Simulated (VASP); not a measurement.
# CaBeF2: relaxation of cell and atoms with PBE

CaBeF2:

```
CELL_PARAMETERS angstrom
0.00000 3.30435 3.30435
3.30435 0.00000 3.30435
3.30435 3.30435 0.00000
ATOMIC_POSITIONS crystal
Ca 0.00000 0.00000 0.00000
Ca 0.25000 0.25000 0.25000
Be 0.50000 0.50000 0.50000
Be 0.75000 0.75000 0.75000
F 0.12500 0.62500 0.62500
F 0.62500 0.12500 0.62500
F 0.62500 0.62500 0.12500
F 0.62500 0.62500 0.62500
```

The cell was generated, and may not be a known phase.

| Item | Value |
| --- | --- |
| Program | VASP 6.6.1 |
| Task | relaxation of cell and atoms |
| Functional | PBE |
| Potentials or basis | VASP PAW PBE potentials, release 64 (Ca_sv, Be, F) |
| Cutoff | 600 eV |
| k mesh | 4 × 4 × 4 |
| Occupations | gaussian, width 0.1 eV |
| Spin | no spin polarisation |
| Dipole correction | no |
| Further INCAR settings | ALGO = Normal; EDIFF = 1e-07; IBRION = 2; EDIFFG = -0.04; NSW = 90; ISIF = 3 |

```yaml
Relaxed_volume: 15.29 Å³/atom
Relaxed_cell: a = 5.572 Å, b = 5.572 Å, c = 5.572 Å, α = 60.00°, β = 60.00°, γ = 60.00°
Space_group_after_relaxing_to_0.1_Å: Fd-3m (No. 227)
Energy_gained_by_relaxing: 1068.1 meV/atom
Ionic_steps: 4
Pressure_after_relaxing: 0.0 GPa
Band_gap_on_the_k_mesh: zero (bands 26 and 27 overlap by 0.32 eV)
```

The path:
```csv
step,energy change (eV),largest force (eV/Å),pressure (GPa),volume (Å³)
1,0.0000,0.0000,74.78,72.16
2,-8.5209,0.0000,-2.21,125.66
3,-8.5421,0.0000,0.74,121.18
4,-8.5445,0.0000,-0.05,122.34
```

Final structure:
```cif
data_structure
_symmetry_space_group_name_H-M 'P 1'
_symmetry_Int_Tables_number 1
_cell_length_a 5.5722
_cell_length_b 5.5722
_cell_length_c 5.5722
_cell_angle_alpha 60.000
_cell_angle_beta 60.000
_cell_angle_gamma 60.000
_cell_volume 122.34
loop_
_atom_site_label
_atom_site_type_symbol
_atom_site_fract_x
_atom_site_fract_y
_atom_site_fract_z
_atom_site_occupancy
Ca1 Ca 0.00000 0.00000 0.00000 1
Ca2 Ca 0.25000 0.25000 0.25000 1
Be1 Be 0.50000 0.50000 0.50000 1
Be2 Be 0.75000 0.75000 0.75000 1
F1 F 0.12500 0.62500 0.62500 1
F2 F 0.62500 0.12500 0.62500 1
F3 F 0.62500 0.62500 0.12500 1
F4 F 0.62500 0.62500 0.62500 1
```

Levels at points of the mesh, in eV from the Fermi level:
| k point | band 23 | band 24 | band 25 | band 26 | band 27 | band 28 | band 29 | band 30 |
| --- | --- | --- | --- | --- | --- | --- | --- | --- |
| (0.00, 0.00, 0.00) | -8.04 | -8.04 | -3.45 | 0.30 | 0.30 | 0.30 | 1.11 | 1.11 |
| (0.50, 0.00, 0.00) | -8.40 | -8.03 | -1.43 | -0.85 | 0.10 | 0.69 | 0.69 | 0.73 |
| (0.50, 0.50, 0.00) | -8.26 | -8.26 | -0.68 | -0.68 | 0.07 | 0.07 | 0.66 | 0.66 |

Wall time 59 s on 1 thread of Intel(R) Xeon(R) 6975P-C (Granite Rapids), on a shared host, peak memory 0.25 GiB.

Caveat: the k points lie up to 0.35 Å⁻¹ apart in the final cell; the volume moved by over 15 % at a fixed basis, so the end points are rough.
